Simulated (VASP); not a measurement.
# Sr (Fm-3m) in VASP: relaxation of cell and atoms with r2SCAN

Aim: the relaxation of cell and atoms of Sr with r2SCAN.

Program: VASP 6.6.1. These are calculated values, not measurements. Logs are shortened: lines on timing, memory, paths and dates and some standing lists are left out, and cuts for length are marked.

### Step 1. The cell of the first run

It takes space group Fm-3m (No. 225, cubic). The conventional cell has a = 6.066 Å, b = 6.066 Å, c = 6.066 Å, α = 90.00°, β = 90.00°, γ = 90.00°. Within 5.6 Å of Sr (site symmetry m-3m) lie 12 Sr at 4.29 Å.

### Step 2. Relaxation of cell and atoms, r2SCAN

Input file POSCAR:

```
Sr
1.0
    0.0000000000      3.0330092444      3.0330092444
    3.0330092444      0.0000000000      3.0330092444
    3.0330092444      3.0330092444      0.0000000000
Sr
1
Direct
    0.0000000000      0.0000000000      0.0000000000
```

Input file INCAR.step1:

```
PREC = Accurate ; ENCUT = 600
ISMEAR = 0 ; SIGMA = 0.1
LREAL = False ; LASPH = True
NELM = 60 ; GGA = PE
ALGO = Normal ; EDIFF = 1E-4
LWAVE = True ; LCHARG = False
```

Input file INCAR.step2:

```
PREC = Accurate ; ENCUT = 600
EDIFF = 1E-6 ; ISMEAR = 0
SIGMA = 0.1 ; LREAL = False
LASPH = True ; NELM = 60
ALGO = Normal ; ISIF = 3
LWAVE = False ; LCHARG = False
METAGGA = R2SCAN ; LMIXTAU = True
IBRION = 2 ; NSW = 80
EDIFFG = -0.01 ; ISTART = 1
```

Input file KPOINTS:

```
regular mesh
0
Gamma
  12 12 12
```

Potentials or basis: VASP PAW PBE potentials, release 64 (Sr_sv).

The run is started by

```
cat potpaw_PBE.64/Sr_sv/POTCAR > POTCAR
cp INCAR.step1 INCAR
mpirun -np 1 vasp_std > vasp.out
cp INCAR.step2 INCAR
mpirun -np 1 vasp_std > vasp.out
```

OUTCAR:

```text
PREC = Accurate
   ENCUT = 600
   EDIFF = 1E-6
   ISMEAR = 0
   LREAL = False
   LASPH = True
   NELM = 60
   ISIF = 3
   METAGGA = R2SCAN
   IBRION = 2
   NSW = 80
   EDIFFG = -0.01
   ISTART = 1

 ion  position               nearest neighbor table
   1  0.000  0.000  0.000-

  LATTYP: Found a face centered cubic cell.
 ALAT       =     6.0660184888

  Lattice vectors:

 A1 = (   0.0000000000,   3.0330092444,   3.0330092444)
 A2 = (   3.0330092444,   0.0000000000,   3.0330092444)
 A3 = (   3.0330092444,   3.0330092444,   0.0000000000)

Analysis of symmetry for initial positions (statically):
=====================================================================
 Subroutine PRICEL returns:
 Original cell was already a primitive cell.

 Routine SETGRP: Setting up the symmetry group for a
 face centered cubic supercell.

 Subroutine GETGRP returns: Found 48 space group operations
 (whereof 48 operations were pure point group operations)
 out of a pool of 48 trial point group operations.

The static configuration has the point symmetry O_h .

Analysis of symmetry for dynamics (positions and initial velocities):
=====================================================================
 Subroutine PRICEL returns:
 Original cell was already a primitive cell.

 Routine SETGRP: Setting up the symmetry group for a
 face centered cubic supercell.

 Subroutine GETGRP returns: Found 48 space group operations
 (whereof 48 operations were pure point group operations)
 out of a pool of 48 trial point group operations.

The dynamic configuration has the point symmetry O_h .

 Subroutine INISYM returns: Found 48 space group operations
 (whereof 48 operations are pure point group operations),
 and found     1 'primitive' translations

----------------------------------------------------------------------------------------

                                     Primitive cell

  volume of cell :      55.8022

  direct lattice vectors                    reciprocal lattice vectors
     0.000000000  3.033009244  3.033009244    -0.164852778  0.164852778  0.164852778
     3.033009244  0.000000000  3.033009244     0.164852778 -0.164852778  0.164852778
     3.033009244  3.033009244  0.000000000     0.164852778  0.164852778 -0.164852778

  length of vectors
     4.289322808  4.289322808  4.289322808     0.285533387  0.285533387  0.285533387

  position of ions in fractional coordinates (direct lattice)
[... 94 lines left out ...]
   IALGO  =     38    algorithm
   IMIX   =      4    mixing-type and parameters
     AMIX     =   0.40;   BMIX     =  1.00
     AMIX_MAG =   1.60;   BMIX_MAG =  1.00
  volume/ion in A,a.u.               =      55.80       376.57
  Fermi-wavevector in a.u.,A,eV,Ry     =   0.922977  1.744175 11.590632  0.851887
  Thomas-Fermi vector in A             =   2.048564
   LORBIT       =      0    0 simple, 1 ext, 2 COOP (PROOUT), +10 PAW based schemes
   METAGGA = R2SCAN    functional components
   LHFCALC =     F    Hartree Fock is set to
   AEXX    =    0.0000 exact exchange contribution
   IVDW    =     0    specifies the selected vdW correction
   LEPSILON=     F    determine dielectric tensor
   LRPA    =     F    only Hartree local field effects (RPA)
 conjugate gradient relaxation of ions
 non-spin polarized calculation
 Gauss-broadening in eV      SIGMA  =   0.10
  energy-cutoff  :      600.00
  volume of cell :       55.80
 maximum number of plane-waves:      1892
 NGX is ok and might be reduce to    36
   NGX = 17   NGY = 17   NGZ = 17

--------------------------------------- Ionic step        1  -------------------------------------------

 number of electron      10.0000000 magnetization

 Free energy of the ion-electron system (eV)
  ---------------------------------------------------
  ext. energy  EPLUGINS =         0.00000000
  ---------------------------------------------------
  free energy    TOTEN  =       -15.10064891 eV

  energy without entropy =      -15.09178741  energy(sigma->0) =      -15.09621816

------------------------ aborting loop because EDIFF is reached ----------------------------------------

  FORCE on cell =-STRESS in cart. coord.  units (eV):
  Direction    XX          YY          ZZ          XY          YZ          ZX
  --------------------------------------------------------------------------------------
  -------------------------------------------------------------------------------------
  Total        0.0760133      0.0760133      0.0760133      0.0000000      0.0000000     -0.0000000
  in kB        2.1824743      2.1824743      2.1824743      0.0000000      0.0000000     -0.0000000
  external PRESSURE =       2.1824743 kB  Pullay stress =       0.0000000 kB
[... 92 lines left out ...]
--------------------------------------- Ionic step        4  -------------------------------------------

 number of electron      10.0000000 magnetization

 Free energy of the ion-electron system (eV)
  ---------------------------------------------------
  ext. energy  EPLUGINS =         0.00000000
  ---------------------------------------------------
  free energy    TOTEN  =       -15.10129728 eV

  energy without entropy =      -15.09228781  energy(sigma->0) =      -15.09679255

 E-fermi :   1.4785     XC(G=0):  -7.6900

 val. band max:        1.4578516087   @ k =  -0.4167   0.2500   0.0000
 cond. band min:       1.4793194845   @ k =   0.5000   0.0833   0.0000
 fundamental gap:      0.0214678758
 Fermi energy:         1.4784601094

 k-point     1 :       0.0000    0.0000    0.0000
  band No.  band energies     occupation
      1     -36.5910      2.00000
      2     -17.8544      2.00000
      3     -17.8544      2.00000
      4     -17.8544      2.00000
      5      -2.2912      2.00000
      6       4.1606      0.00000
      7       4.1606      0.00000
      8       4.1606      0.00000
      9       5.6581      0.00000
[... 265 lines left out ...]
 k-point    24 :      -0.4167    0.1667    0.0000
  band No.  band energies     occupation
      1     -36.5767      2.00000
      2     -18.0198      2.00000
      3     -17.9120      2.00000
      4     -17.8857      2.00000
      5       0.7724      2.00000
      6       1.5167      0.58828
      7       3.3024      0.00000
      8       4.2908      0.00000
      9       6.4034      0.00000

 [... further k-points ...]

------------------------ aborting loop because EDIFF is reached ----------------------------------------

  FORCE on cell =-STRESS in cart. coord.  units (eV):
  Direction    XX          YY          ZZ          XY          YZ          ZX
  --------------------------------------------------------------------------------------
  -------------------------------------------------------------------------------------
  Total        0.0003021      0.0003021      0.0003021      0.0000000      0.0000000      0.0000000
  in kB        0.0085215      0.0085215      0.0085215      0.0000000      0.0000000      0.0000000
  external PRESSURE =       0.0085215 kB  Pullay stress =       0.0000000 kB
[... 16 lines left out ...]
  FREE ENERGIE OF THE ION-ELECTRON SYSTEM (eV)
  ---------------------------------------------------
  free  energy   TOTEN  =       -15.1012972805 eV

  energy  without entropy=      -15.0922878101  energy(sigma->0) =      -15.09679255

 reached required accuracy - stopping structural energy minimisation
```

OUTCAR.step1:

```text
PREC = Accurate
   ENCUT = 600
   ISMEAR = 0
   LREAL = False
   LASPH = True
   NELM = 60
[... 503 lines left out ...]

 POSITION                                       TOTAL-FORCE (eV/Angst)
 -----------------------------------------------------------------------------------
      0.00000      0.00000      0.00000         0.000000     -0.000000      0.000000
 -----------------------------------------------------------------------------------
    total drift:                               -0.000000      0.000000      0.000000

  FREE ENERGIE OF THE ION-ELECTRON SYSTEM (eV)
  ---------------------------------------------------
  free  energy   TOTEN  =        -1.6394417253 eV

  energy  without entropy=       -1.6314939092  energy(sigma->0) =       -1.63546782
```

Wall time 5.3 min (1 thread of Intel Xeon Platinum 8488C (Sapphire Rapids), shared host); peak memory 0.25 GiB.

What came out:

```
Free energy                           : -15.1013 eV
Relaxed volume                        : 56.80 Å³/atom
Relaxed cell                          : a = 4.315 Å, b = 4.315 Å, c = 4.315 Å, α = 60.00°, β = 60.00°, γ = 60.00°
Space group after relaxing (to 0.1 Å) : Fm-3m (No. 225)
Energy gained by relaxing             : 0.6 meV/atom
Ionic steps                           : 4
Pressure after relaxing               : 0.0 GPa
Band gap on the k mesh                : zero (bands 5 and 6 overlap by 0.19 eV)
```

The path:
```tsv
step	energy change (eV)	largest force (eV/Å)	pressure (GPa)	volume (Å³)
1	0.0000	0.0000	0.22	55.80
2	-0.0006	0.0000	0.08	56.42
3	-0.0006	0.0000	-0.04	57.01
4	-0.0006	0.0000	0.00	56.80
```

Final structure:
```
CELL_PARAMETERS angstrom
0.00000 3.05107 3.05107
3.05107 0.00000 3.05107
3.05107 3.05107 0.00000
ATOMIC_POSITIONS crystal
Sr 0.00000 0.00000 0.00000
```

Levels at points of the mesh, in eV from the Fermi level:
```csv
k point,band 3,band 4,band 5,band 6,band 7,band 8
"(0.00, 0.00, 0.00)",-19.33,-19.33,-3.77,2.68,2.68,2.68
"(0.50, 0.00, 0.00)",-19.36,-19.36,-1.03,-0.06,2.49,2.49
"(0.50, 0.50, 0.00)",-19.40,-19.40,-0.55,0.53,0.99,5.22
```

Caveat: the PAW data sets were made with another functional, which shifts forces and pressure a little. Zero-point motion and thermal expansion aren't in these numbers.
